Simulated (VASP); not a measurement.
# MgZn2TeSe2 (P-4m2) in VASP: further runs

Runs on MgZn2TeSe2. Level: PBE. Tasks: single point.

Program: VASP 6.6.1. These are calculated values, not measurements. Logs are shortened: lines on timing, memory, paths and dates and some standing lists are left out, and cuts for length are marked.

## Step 1: The cell of the first run

It takes space group P-4m2 (No. 115, tetragonal). Conventional cell: a = 4.162 Å, b = 4.162 Å, c = 10.419 Å, α = 90.00°, β = 90.00°, γ = 90.00°. Mg (site symmetry -4m2) has 4 Se at 2.56 Å and 4 Zn at 2.94 Å within 3.4 Å. Within 3.4 Å of Zn (site symmetry -4m2) lie 4 Se at 2.56 Å and 4 Mg at 2.94 Å. Zn (site symmetry -4m2) has 4 Te at 2.94 Å within 3.9 Å. Within 3.9 Å of Te (site symmetry -4m2) lie 4 Zn at 2.94 Å. Within 3.4 Å of Se (site symmetry 2mm) lie 2 Mg at 2.56 Å and 2 Zn at 2.56 Å.

The cell was generated, and may not be a known phase.

## Step 2: Single point, PBE

Input file INCAR:

```
SYSTEM = MgZn2TeSe2
ALGO = Normal ; EDIFF = 1E-6
ENCUT = 600 ; GGA = PE
GGA_COMPAT = .False. ; ISIF = 2
ISMEAR = 0 ; LASPH = .True.
LCHARG = .False. ; LREAL = .False.
LWAVE = .False. ; NBANDS = 31
NELM = 120 ; PREC = Accurate
SIGMA = 0.15
```

Input file KPOINTS:

```
k-points
0
Gamma
  3 3 2
  0 0 0
```

Input file POSCAR:

```
MgZn2TeSe2
1.0
    4.1620147389      0.0000000000      0.0000000000
    0.0000000000      4.1620147389      0.0000000000
    0.0000000000      0.0000000000     10.4188197309
Mg Zn Te Se
1 2 1 2
Direct
    0.0000000000      0.0000000000      0.0000000000
    0.5000000000      0.5000000000      0.0000000000
    0.0000000000      0.0000000000      0.5000000000
    0.5000000000      0.5000000000      0.5000000000
    0.5000000000      0.0000000000      0.8574514788
    0.0000000000      0.5000000000      0.1425485212
```

Potentials or basis: VASP PAW PBE potentials, release 64 (Mg, Zn, Te, Se).

Run with:

```console
cat potpaw_PBE.64/Mg/POTCAR potpaw_PBE.64/Zn/POTCAR potpaw_PBE.64/Te/POTCAR potpaw_PBE.64/Se/POTCAR > POTCAR
mpirun -np 1 vasp_std > vasp.out
```

OUTCAR:

```text
SYSTEM = MgZn2TeSe2
   EDIFF = 1E-6
   ENCUT = 600
   GGA = PE
   ISIF = 2
   ISMEAR = 0
   LASPH = .True.
   LREAL = .False.
   NELM = 120
   PREC = Accurate

 ion  position               nearest neighbor table
   1  0.000  0.000  0.000-   5 2.56   6 2.56   6 2.56   5 2.56   2 2.94   2 2.94   2 2.94   2 2.94

   2  0.500  0.500  0.000-   5 2.56   6 2.56   5 2.56   6 2.56   1 2.94   1 2.94   1 2.94   1 2.94

   3  0.000  0.000  0.500-   4 2.94   4 2.94   4 2.94   4 2.94
   4  0.500  0.500  0.500-   3 2.94   3 2.94   3 2.94   3 2.94
   5  0.500  0.000  0.857-   1 2.56   2 2.56   2 2.56   1 2.56
   6  0.000  0.500  0.143-   1 2.56   2 2.56   1 2.56   2 2.56

  LATTYP: Found a simple tetragonal cell.
 ALAT       =     4.1620147389
 C/A-ratio  =     2.5033115893

  Lattice vectors:

 A1 = (   4.1620147389,   0.0000000000,   0.0000000000)
 A2 = (   0.0000000000,   4.1620147389,   0.0000000000)
 A3 = (   0.0000000000,   0.0000000000,  10.4188197309)

Analysis of symmetry for initial positions (statically):
=====================================================================
 Subroutine PRICEL returns:
 Original cell was already a primitive cell.

 Routine SETGRP: Setting up the symmetry group for a
 simple tetragonal supercell.

 Subroutine GETGRP returns: Found  8 space group operations
 (whereof  8 operations were pure point group operations)
 out of a pool of 16 trial point group operations.

The static configuration has the point symmetry D_2d.

Analysis of symmetry for dynamics (positions and initial velocities):
=====================================================================
 Subroutine PRICEL returns:
 Original cell was already a primitive cell.

 Routine SETGRP: Setting up the symmetry group for a
 simple tetragonal supercell.

 Subroutine GETGRP returns: Found  8 space group operations
 (whereof  8 operations were pure point group operations)
 out of a pool of 16 trial point group operations.

The dynamic configuration has the point symmetry D_2d.

 Subroutine INISYM returns: Found  8 space group operations
 (whereof  8 operations are pure point group operations),
 and found     1 'primitive' translations

----------------------------------------------------------------------------------------

[... 81 lines left out ...]
   EDIFF  = 0.1E-05   stopping-criterion for ELM
   LREAL  =      F    real-space projection
   EDIFFG = 0.1E-04   stopping-criterion for IOM
   NSW    =      0    number of steps for IOM
   IBRION =     -1    ionic relax: 0-MD 1-quasi-New 2-CG
   NFREE  =      0    steps in history (QN), initial steepest desc. (CG)
   ISIF   =      2    stress and relaxation
   ISYM   =      2    0-nonsym 1-usesym 2-fastsym
   POTIM  = 0.5000    time-step for ionic-motion
   TEBEG  =    0.0;   TEEND  =   0.0 temperature during run
   PSTRESS=    0.0 pullay stress
   NELECT =      44.0000    total number of electrons
   NUPDOWN=      -1.0000    fix difference up-down
   EMIN   =  10.00;   EMAX   =-10.00  energy-range for DOS
   EFERMI =   0.00;   METHOD = LEGACY
   ISMEAR =     0;   SIGMA  =   0.15  broadening in eV -4-tet -1-fermi 0-gaus
   EFERMI_NEDOS =   21; number of points for ismear=-14 and -15
   IALGO  =     38    algorithm
   IMIX   =      4    mixing-type and parameters
     AMIX     =   0.40;   BMIX     =  1.00
     AMIX_MAG =   1.60;   BMIX_MAG =  1.00
  volume/ion in A,a.u.               =      30.08       202.99
  Fermi-wavevector in a.u.,A,eV,Ry     =   1.022705  1.932633 14.230687  1.045926
  Thomas-Fermi vector in A             =   2.156399
   LORBIT       =      0    0 simple, 1 ext, 2 COOP (PROOUT), +10 PAW based schemes
   GGA     = PE    functional components
   LHFCALC =     F    Hartree Fock is set to
   AEXX    =    0.0000 exact exchange contribution
   IVDW    =     0    specifies the selected vdW correction
   LEPSILON=     F    determine dielectric tensor
   LRPA    =     F    only Hartree local field effects (RPA)
 non-spin polarized calculation
 Gauss-broadening in eV      SIGMA  =   0.15
  energy-cutoff  :      600.00
  volume of cell :      180.48
 maximum number of plane-waves:      6085
 NGX is ok and might be reduce to    36

 number of electron      44.0000016 magnetization

 Free energy of the ion-electron system (eV)
  ---------------------------------------------------
  ext. energy  EPLUGINS =         0.00000000
  ---------------------------------------------------
  free energy    TOTEN  =       -16.34745087 eV

  energy without entropy =      -16.31676063  energy(sigma->0) =      -16.33210575

 E-fermi :   1.2618     XC(G=0):  -8.0648

 val. band max:        1.1924496701   @ k =   0.3333   0.0000   0.5000
 cond. band min:       1.5712884797   @ k =   0.3333   0.3333   0.0000
 fundamental gap:      0.3788388096
 Fermi energy:         1.2617705730

 k-point     1 :       0.0000    0.0000    0.0000
  band No.  band energies     occupation
      1     -11.8000      2.00000
      2     -11.0914      2.00000
      3      -9.3848      2.00000
      4      -5.7457      2.00000
      5      -5.7457      2.00000
      6      -5.6929      2.00000
[... 193 lines left out ...]
     30       8.3421      0.00000
     31       8.3855      0.00000

------------------------ aborting loop because EDIFF is reached ----------------------------------------

  FORCE on cell =-STRESS in cart. coord.  units (eV):
  Direction    XX          YY          ZZ          XY          YZ          ZX
  --------------------------------------------------------------------------------------
  -------------------------------------------------------------------------------------
  Total       -0.2397319     -0.2397319      0.5539475      0.0000000      0.0000000      0.0000000
  in kB       -2.1281910     -2.1281910      4.9176028      0.0000000      0.0000000      0.0000000
  external PRESSURE =       0.2204069 kB  Pullay stress =       0.0000000 kB

 VOLUME and BASIS-vectors are now :
 -----------------------------------------------------------------------------
  energy-cutoff  :      600.00
  volume of cell :      180.48
      direct lattice vectors                 reciprocal lattice vectors
     4.162014739  0.000000000  0.000000000     0.240268251  0.000000000  0.000000000
     0.000000000  4.162014739  0.000000000     0.000000000  0.240268251  0.000000000
     0.000000000  0.000000000 10.418819731     0.000000000  0.000000000  0.095980161

 POSITION                                       TOTAL-FORCE (eV/Angst)
 -----------------------------------------------------------------------------------
      0.00000      0.00000      0.00000         0.000000     -0.000000      0.000000
      2.08101      2.08101      0.00000        -0.000000      0.000000      0.000000
      0.00000      0.00000      5.20941         0.000000     -0.000000      0.000000
      2.08101      2.08101      5.20941         0.000000     -0.000000      0.000000
      2.08101      0.00000      8.93363         0.000000     -0.000000     -0.008531
      0.00000      2.08101      1.48519         0.000000     -0.000000      0.008531
 -----------------------------------------------------------------------------------
    total drift:                                0.000000      0.000000      0.000000

  FREE ENERGIE OF THE ION-ELECTRON SYSTEM (eV)
  ---------------------------------------------------
  free  energy   TOTEN  =       -16.3474508650 eV

  energy  without entropy=      -16.3167606285  energy(sigma->0) =      -16.33210575
```

OSZICAR:

```text
N       E                     dE             d eps       ncg     rms          rms(c)
DAV:   1     0.286473902316E+03    0.28647E+03   -0.20201E+04   372   0.149E+03
DAV:   2     0.129253333718E+02   -0.27355E+03   -0.26089E+03   402   0.318E+02
DAV:   3    -0.166221207117E+02   -0.29547E+02   -0.28553E+02   450   0.102E+02
DAV:   4    -0.174420797031E+02   -0.81996E+00   -0.81827E+00   450   0.166E+01
DAV:   5    -0.174550033354E+02   -0.12924E-01   -0.12923E-01   484   0.194E+00    0.701E+00
DAV:   6    -0.164128443969E+02    0.10422E+01   -0.23063E+00   516   0.296E+01    0.593E+00
DAV:   7    -0.163512373267E+02    0.61607E-01   -0.91102E-01   449   0.560E+00    0.234E+00
DAV:   8    -0.163464619010E+02    0.47754E-02   -0.37459E-02   458   0.148E+00    0.711E-01
DAV:   9    -0.163471102318E+02   -0.64833E-03   -0.12799E-02   474   0.102E+00    0.177E-01
DAV:  10    -0.163473242918E+02   -0.21406E-03   -0.20903E-03   415   0.426E-01    0.126E-01
DAV:  11    -0.163474447307E+02   -0.12044E-03   -0.49497E-04   421   0.265E-01    0.348E-02
DAV:  12    -0.163474551319E+02   -0.10401E-04   -0.34706E-04   452   0.155E-01    0.336E-02
DAV:  13    -0.163474527397E+02    0.23922E-05   -0.12551E-04   436   0.663E-02    0.152E-02
DAV:  14    -0.163474491830E+02    0.35567E-05   -0.21997E-05   452   0.566E-02    0.136E-02
DAV:  15    -0.163474505524E+02   -0.13694E-05   -0.66564E-06   391   0.151E-02    0.357E-03
DAV:  16    -0.163474508650E+02   -0.31260E-06   -0.40759E-07   278   0.642E-03
   1 F= -.16347451E+02 E0= -.16332106E+02  d E =-.306902E-01
```

stdout:

```text
POSCAR found type information on POSCAR MgZnTeSe
 POSCAR found :  4 types and       6 ions
 scaLAPACK will be used
 LDA part: xc-table for (Slater+PW92), standard interpolation
 POSCAR, INCAR and KPOINTS ok, starting setup
 FFT: planning ... GRIDC
 FFT: planning ... GRID_SOFT
 FFT: planning ... GRID
 WAVECAR not read
 entering main loop
```

Wall time 51 s (1 thread of Intel Xeon 8481C, shared host); peak memory 0.34 GiB.

Results:

| Property | Result |
| --- | --- |
| Free energy | -16.3475 eV |
| Pressure | 0.0 GPa |
| Largest force | 0.009 eV/Å |
| Band gap on the k mesh | zero (bands 22 and 23 overlap by 0.48 eV) |

Forces on the atoms (eV/Å):
```
Mg   0.000  0.000  0.000
Zn   0.000  0.000  0.000
Zn   0.000  0.000  0.000
Te   0.000  0.000  0.000
Se   0.000  0.000 -0.009
Se   0.000  0.000  0.009
```

Stress tensor (GPa, compression positive):
```
-0.21  0.00  0.00
 0.00 -0.21  0.00
 0.00  0.00  0.49
```

Caveat: the k points lie up to 0.50 Å⁻¹ apart; semilocal functionals underestimate gaps, and a narrow one can read as zero; spin-orbit coupling is left out, which moves the levels of the heavy elements.

## Step 3: Single point, PBE

This run uses another cell than the first one, of 25.20 Å³/atom.

INCAR is that of step 2.

KPOINTS is that of step 2.

Input file POSCAR:

```
MgZn2TeSe2
1.0
    3.7108037085      0.0000000000      0.0000000000
    0.0000000000      3.7108037085      0.0000000000
    0.0000000000      0.0000000000     10.9788637847
Mg Zn Te Se
1 2 1 2
Direct
    0.0000000000      0.0000000000      0.5000000000
    0.0000000000      0.5000000000      0.8068530632
    0.5000000000      0.0000000000      0.1931469368
    0.5000000000      0.5000000000      0.0000000000
    0.5000000000      0.5000000000      0.6510710141
    0.5000000000      0.5000000000      0.3489289859
```

Potentials or basis: VASP PAW PBE potentials, release 64 (Mg, Zn, Te, Se).

Run with:

```console
cat potpaw_PBE.64/Mg/POTCAR potpaw_PBE.64/Zn/POTCAR potpaw_PBE.64/Te/POTCAR potpaw_PBE.64/Se/POTCAR > POTCAR
mpirun -np 1 vasp_std > vasp.out
```

Run time: 47 s. Hardware: 1 thread of Intel Xeon 8481C, shared host; peak memory 0.28 GiB.

Results (log left out):

```yaml
Free_energy: -14.7589 eV
Pressure: 0.0 GPa
Largest_force: 0.037 eV/Å
Band_gap_on_the_k_mesh: zero (bands 22 and 23 overlap by 0.46 eV)
```

Forces on the atoms (eV/Å):
```
Mg   0.000  0.000  0.000
Zn   0.000  0.000  0.014
Zn   0.000  0.000 -0.014
Te   0.000  0.000  0.000
Se   0.000  0.000 -0.037
Se   0.000  0.000  0.037
```

Stress tensor (GPa, compression positive):
```
0.02 0.00 0.00
0.00 0.02 0.00
0.00 0.00 0.11
```

Levels at points of the mesh, in eV from the Fermi level:
```tsv
k point	band 20	band 21	band 22	band 23	band 24	band 25
(0.00, 0.00, 0.00)	-1.22	-1.18	-0.44	-0.44	1.55	1.86
(0.00, 0.00, 0.50)	-1.36	-0.32	-0.32	0.03	0.80	3.07
```

Caveat: the k points lie up to 0.56 Å⁻¹ apart; semilocal functionals underestimate gaps, and a narrow one can read as zero; spin-orbit coupling is left out, which moves the levels of the heavy elements.

The gap in the log of VASP goes by the Fermi energy; the results here count the filled bands.